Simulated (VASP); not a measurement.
# Hf2H5 (P-3m1) in VASP: a series of runs, part 2 of 2

VASP 6.6.1. Earlier steps stand in the parts before.

## 3. Relaxation of shape and atoms at fixed volume, PBE (9.27 Å³/atom)

This run uses another cell than the first one, of 9.27 Å³/atom.

Input file INCAR:

```
PREC = Accurate ; ENCUT = 600
EDIFF = 1E-7 ; ISMEAR = 0
SIGMA = 0.1 ; LREAL = F
LASPH = T ; NELM = 100
ALGO = Normal ; ISIF = 4
LWAVE = F ; LCHARG = F
GGA = PE ; IBRION = 2
NSW = 50 ; EDIFFG = -0.01
```

Input file KPOINTS:

```
Automatic mesh
0
Gamma
  12 12 2
```

Input file POSCAR:

```
Hf2H5
1.0
    3.1731957140      0.0000000000      0.0000000000
   -1.5865978570      2.7480680995      0.0000000000
    0.0000000000      0.0000000000     14.8876530183
Hf H
4 10
Direct
    0.3333333333      0.6666666667      0.5966440674
    0.0000000000      0.0000000000      0.7884880338
    0.6666666667      0.3333333333      0.4033559326
    0.0000000000      0.0000000000      0.2115119662
    0.0000000000      0.0000000000      0.0253116087
    0.0000000000      0.0000000000      0.9746883913
    0.6666666667      0.3333333333      0.5428957446
    0.0000000000      0.0000000000      0.6526410360
    0.3333333333      0.6666666667      0.7366190679
    0.6666666667      0.3333333333      0.8484113841
    0.3333333333      0.6666666667      0.4571042554
    0.0000000000      0.0000000000      0.3473589640
    0.6666666667      0.3333333333      0.2633809321
    0.3333333333      0.6666666667      0.1515886159
```

Potentials or basis: VASP PAW PBE potentials, release 64 (Hf_pv, H).

Launch:

```sh
$ cat potpaw_PBE.64/Hf_pv/POTCAR potpaw_PBE.64/H/POTCAR > POTCAR
$ mpirun -np 1 vasp_std > vasp.out
```

OUTCAR:

```text
PREC = Accurate
   ENCUT = 600
   EDIFF = 1E-7
   ISMEAR = 0
   LREAL = F
   LASPH = T
   NELM = 100
   ISIF = 4
   GGA = PE
   IBRION = 2
   NSW = 50
   EDIFFG = -0.01

 ion  position               nearest neighbor table
   1  0.333  0.667  0.597-   7 2.00   7 2.00   7 2.00   8 2.01   8 2.01   8 2.01  11 2.08   9 2.08
                             2 3.39   2 3.39   2 3.39   3 3.41   3 3.41   3 3.41
   2  0.000  0.000  0.788-   9 1.99   9 1.99   9 1.99   8 2.02  10 2.04  10 2.04  10 2.04   1 3.39
                             1 3.39   1 3.39
   3  0.667  0.333  0.403-  11 2.00  11 2.00  11 2.00  12 2.01  12 2.01  12 2.01   7 2.08  13 2.08
                             4 3.39   4 3.39   4 3.39   1 3.41   1 3.41   1 3.41
   4  0.000  0.000  0.212-  13 1.99  13 1.99  13 1.99  12 2.02  14 2.04  14 2.04  14 2.04   3 3.39
                             3 3.39   3 3.39
   5  0.000  0.000  0.025-   6 0.75
   6  0.000  0.000  0.975-   5 0.75
   7  0.667  0.333  0.543-   1 2.00   1 2.00   1 2.00   3 2.08
   8  0.000  0.000  0.653-   1 2.01   1 2.01   1 2.01   2 2.02
   9  0.333  0.667  0.737-   2 1.99   2 1.99   2 1.99   1 2.08
  10  0.667  0.333  0.848-   2 2.04   2 2.04   2 2.04
  11  0.333  0.667  0.457-   3 2.00   3 2.00   3 2.00   1 2.08
  12  0.000  0.000  0.347-   3 2.01   3 2.01   3 2.01   4 2.02
  13  0.667  0.333  0.263-   4 1.99   4 1.99   4 1.99   3 2.08
  14  0.333  0.667  0.152-   4 2.04   4 2.04   4 2.04

  LATTYP: Found a hexagonal cell.
 ALAT       =     3.1731957140
 C/A-ratio  =     4.6916907623

  Lattice vectors:

 A1 = (   3.1731957140,   0.0000000000,   0.0000000000)
 A2 = (  -1.5865978570,   2.7480680995,   0.0000000000)
 A3 = (   0.0000000000,   0.0000000000,  14.8876530183)

Analysis of symmetry for initial positions (statically):
=====================================================================
 Subroutine PRICEL returns:
 Original cell was already a primitive cell.

 Routine SETGRP: Setting up the symmetry group for a
 hexagonal supercell.

 Subroutine GETGRP returns: Found 12 space group operations
 (whereof 12 operations were pure point group operations)
 out of a pool of 24 trial point group operations.

The static configuration has the point symmetry D_3d.

Analysis of symmetry for dynamics (positions and initial velocities):
=====================================================================
 Subroutine PRICEL returns:
 Original cell was already a primitive cell.

 Routine SETGRP: Setting up the symmetry group for a
 hexagonal supercell.

 Subroutine GETGRP returns: Found 12 space group operations
 (whereof 12 operations were pure point group operations)
 out of a pool of 24 trial point group operations.

The dynamic configuration has the point symmetry D_3d.

 Subroutine INISYM returns: Found 12 space group operations
 (whereof 12 operations are pure point group operations),
 and found     1 'primitive' translations

----------------------------------------------------------------------------------------

                                     Primitive cell

  volume of cell :     129.8227

  direct lattice vectors                    reciprocal lattice vectors
     3.173195714  0.000000000  0.000000000     0.315139717  0.181946001  0.000000000
[... 105 lines left out ...]
   LNONCOLLINEAR =      F non collinear calculations
   LSORBIT =      F    spin-orbit coupling
   LASPH  =      T    aspherical Exc in radial PAW
   ENCUT  =  600.0 eV  44.10 Ry    6.64 a.u.   6.34  6.34 29.73*2*pi/ulx,y,z
   NELM   =    100;   NELMIN=  2; NELMDL= -5     # of ELM steps
   EDIFF  = 0.1E-06   stopping-criterion for ELM
   LREAL  =      F    real-space projection
   EDIFFG = -.1E-01   stopping-criterion for IOM
   NSW    =     50    number of steps for IOM
   IBRION =      2    ionic relax: 0-MD 1-quasi-New 2-CG
   NFREE  =      1    steps in history (QN), initial steepest desc. (CG)
   ISIF   =      4    stress and relaxation
   ISYM   =      2    0-nonsym 1-usesym 2-fastsym
   POTIM  = 0.5000    time-step for ionic-motion
   TEBEG  =    0.0;   TEEND  =   0.0 temperature during run
   PSTRESS=    0.0 pullay stress
   NELECT =      50.0000    total number of electrons
   NUPDOWN=      -1.0000    fix difference up-down
   EMIN   =  10.00;   EMAX   =-10.00  energy-range for DOS
   EFERMI =   0.00;   METHOD = LEGACY
   ISMEAR =     0;   SIGMA  =   0.10  broadening in eV -4-tet -1-fermi 0-gaus
   EFERMI_NEDOS =   21; number of points for ismear=-14 and -15
   IALGO  =     38    algorithm
   IMIX   =      4    mixing-type and parameters
     AMIX     =   0.40;   BMIX     =  1.00
     AMIX_MAG =   1.60;   BMIX_MAG =  1.00
  volume/ion in A,a.u.               =       9.27        62.58
  Fermi-wavevector in a.u.,A,eV,Ry     =   1.191099  2.250851 19.302824  1.418718
  Thomas-Fermi vector in A             =   2.327169
   LORBIT       =      0    0 simple, 1 ext, 2 COOP (PROOUT), +10 PAW based schemes
   GGA     = PE    functional components
   LHFCALC =     F    Hartree Fock is set to
   AEXX    =    0.0000 exact exchange contribution
   IVDW    =     0    specifies the selected vdW correction
   LEPSILON=     F    determine dielectric tensor
   LRPA    =     F    only Hartree local field effects (RPA)
 conjugate gradient relaxation of ions
 non-spin polarized calculation
 Gauss-broadening in eV      SIGMA  =   0.10
  energy-cutoff  :      600.00
  volume of cell :      129.82
 maximum number of plane-waves:      4367
 NGX is ok and might be reduce to    28
   NGX = 13   NGY = 13   NGZ = 59

--------------------------------------- Ionic step        1  -------------------------------------------

 number of electron      49.9999999 magnetization

 Free energy of the ion-electron system (eV)
  ---------------------------------------------------
  ext. energy  EPLUGINS =         0.00000000
  ---------------------------------------------------
  free energy    TOTEN  =       -77.89379248 eV

  energy without entropy =      -77.88005243  energy(sigma->0) =      -77.88692246

------------------------ aborting loop because EDIFF is reached ----------------------------------------

  FORCE on cell =-STRESS in cart. coord.  units (eV):
  Direction    XX          YY          ZZ          XY          YZ          ZX
  --------------------------------------------------------------------------------------
  -------------------------------------------------------------------------------------
  Total        3.6585640      3.6585640      2.9088035      0.0000000      0.0000000      0.0000000
  in kB       45.1513404     45.1513404     35.8983407      0.0000000      0.0000000      0.0000000
  external PRESSURE =      42.0670072 kB  Pullay stress =       0.0000000 kB
[... 125 lines left out ...]
  FREE ENERGIE OF THE ION-ELECTRON SYSTEM (eV)
  ---------------------------------------------------
  free  energy   TOTEN  =       -77.8973613969 eV

  energy  without entropy=      -77.8835785712  energy(sigma->0) =      -77.89046998

[... ionic steps 4 to 18 ...]

--------------------------------------- Ionic step       19  -------------------------------------------

 number of electron      50.0000003 magnetization

------------------------ aborting loop because EDIFF is reached ----------------------------------------
[... 91 lines left out ...]
--------------------------------------- Ionic step       21  -------------------------------------------

 number of electron      50.0000003 magnetization

 Free energy of the ion-electron system (eV)
  ---------------------------------------------------
  ext. energy  EPLUGINS =         0.00000000
  ---------------------------------------------------
  free energy    TOTEN  =       -77.92973473 eV

  energy without entropy =      -77.91493732  energy(sigma->0) =      -77.92233602

 E-fermi :   3.7491     XC(G=0): -10.3410

 val. band max:        3.7458068633   @ k =   0.3333   0.1667   0.5000
 cond. band min:       3.7866265479   @ k =   0.1667   0.0000   0.5000
 fundamental gap:      0.0408196846
 Fermi energy:         3.7490630990

 k-point     1 :       0.0000    0.0000    0.0000
  band No.  band energies     occupation
      1     -27.6278      2.00000
      2     -27.5036      2.00000
      3     -27.3430      2.00000
      4     -27.2272      2.00000
      5     -27.0309      2.00000
      6     -27.0309      2.00000
[... 853 lines left out ...]
     32       7.2093      0.00000
     33       7.3303      0.00000

 [... further k-points ...]

------------------------ aborting loop because EDIFF is reached ----------------------------------------

  FORCE on cell =-STRESS in cart. coord.  units (eV):
  Direction    XX          YY          ZZ          XY          YZ          ZX
  --------------------------------------------------------------------------------------
  -------------------------------------------------------------------------------------
  Total        1.0308484      1.0308484      0.9920213      0.0000000      0.0000000      0.0000000
  in kB       12.7219831     12.7219831     12.2428065      0.0000000      0.0000000      0.0000000
  external PRESSURE =      12.5622576 kB  Pullay stress =       0.0000000 kB
[... 29 lines left out ...]
  FREE ENERGIE OF THE ION-ELECTRON SYSTEM (eV)
  ---------------------------------------------------
  free  energy   TOTEN  =       -77.9297347278 eV

  energy  without entropy=      -77.9149373168  energy(sigma->0) =      -77.92233602

 reached required accuracy - stopping structural energy minimisation
```

Run time: 28 min. Hardware: 1 thread of Intel Xeon 6975P-C (Granite Rapids), shared host; peak memory 0.39 GiB.

What came out:

```yaml
Free_energy: -77.9297 eV
Energy_gained_by_relaxing: 2.6 meV/atom
Ionic_steps: 21
Pressure_after_relaxing: 1.3 GPa
Largest_force_after_relaxing: 0.006 eV/Å
Band_gap_on_the_k_mesh: zero (bands 25 and 26 overlap by 0.74 eV)
```

Forces on the atoms (eV/Å):
```
Hf   0.000  0.000 -0.006
Hf   0.000  0.000  0.001
Hf   0.000  0.000  0.006
Hf   0.000  0.000 -0.001
H    0.000  0.000 -0.001
H    0.000  0.000  0.001
H    0.000  0.000  0.001
H    0.000  0.000 -0.001
H    0.000  0.000 -0.002
H    0.000  0.000 -0.002
H    0.000  0.000 -0.001
H    0.000  0.000  0.001
H    0.000  0.000  0.002
H    0.000  0.000  0.002
```

The path:
```csv
step,energy change (eV),largest force (eV/Å),pressure (GPa),volume (Å³)
1,0.0000,0.2668,4.21,129.82
2,-0.0023,0.4360,3.75,129.82
3,-0.0036,0.1854,3.92,129.82
4,-0.0088,0.1186,3.66,129.82
5,-0.0127,0.1153,3.19,129.82
6,-0.0159,0.1164,3.03,129.82
7,-0.0228,0.1198,2.57,129.82
8,-0.0240,0.3292,1.68,129.82
9,-0.0255,0.2349,2.05,129.82
10,-0.0279,0.1891,1.95,129.82
11,-0.0321,0.1235,1.65,129.82
12,-0.0325,0.1843,1.52,129.82
13,-0.0336,0.0851,1.34,129.82
14,-0.0336,0.0589,1.37,129.82
15,-0.0342,0.0465,1.35,129.82
16,-0.0351,0.0410,1.31,129.82
17,-0.0351,0.0525,1.30,129.82
18,-0.0356,0.0360,1.28,129.82
19,-0.0359,0.0434,1.25,129.82
20,-0.0357,0.1162,1.28,129.82
21,-0.0359,0.0059,1.26,129.82
```

Final structure:
```
CELL_PARAMETERS angstrom
3.20145 0.00000 0.00000
-1.60072 2.77254 0.00000
0.00000 0.00000 14.62603
ATOMIC_POSITIONS crystal
Hf 0.33333 0.66667 0.59919
Hf 0.00000 0.00000 0.79592
Hf 0.66667 0.33333 0.40081
Hf 0.00000 0.00000 0.20408
H 0.00000 0.00000 0.02621
H 0.00000 0.00000 0.97379
H 0.66667 0.33333 0.54402
H 0.00000 0.00000 0.65631
H 0.33333 0.66667 0.74260
H 0.66667 0.33333 0.85641
H 0.33333 0.66667 0.45598
H 0.00000 0.00000 0.34369
H 0.66667 0.33333 0.25740
H 0.33333 0.66667 0.14359
```

Levels at points of the mesh, in eV from the Fermi level:
| k point | band 21 | band 22 | band 23 | band 24 | band 25 | band 26 | band 27 | band 28 | band 29 | band 30 |
| --- | --- | --- | --- | --- | --- | --- | --- | --- | --- | --- |
| (0.00, 0.00, 0.00) | -2.94 | -0.27 | 0.33 | 0.33 | 0.33 | 0.33 | 0.72 | 0.72 | 0.74 | 0.74 |
| (0.50, 0.00, 0.00) | -4.47 | -3.48 | -2.62 | -1.56 | -0.93 | 0.70 | 1.34 | 1.51 | 2.70 | 2.83 |
| (0.00, 0.00, 0.50) | -2.28 | -0.97 | 0.33 | 0.33 | 0.33 | 0.33 | 0.72 | 0.72 | 0.74 | 0.74 |
| (0.50, 0.00, 0.50) | -4.39 | -3.51 | -2.58 | -1.61 | -0.90 | 0.70 | 1.34 | 1.50 | 2.72 | 2.86 |

Caveat: spin-orbit coupling is left out, which moves the levels of the heavy elements.

The gap in the log of VASP goes by the Fermi energy; the results here count the filled bands.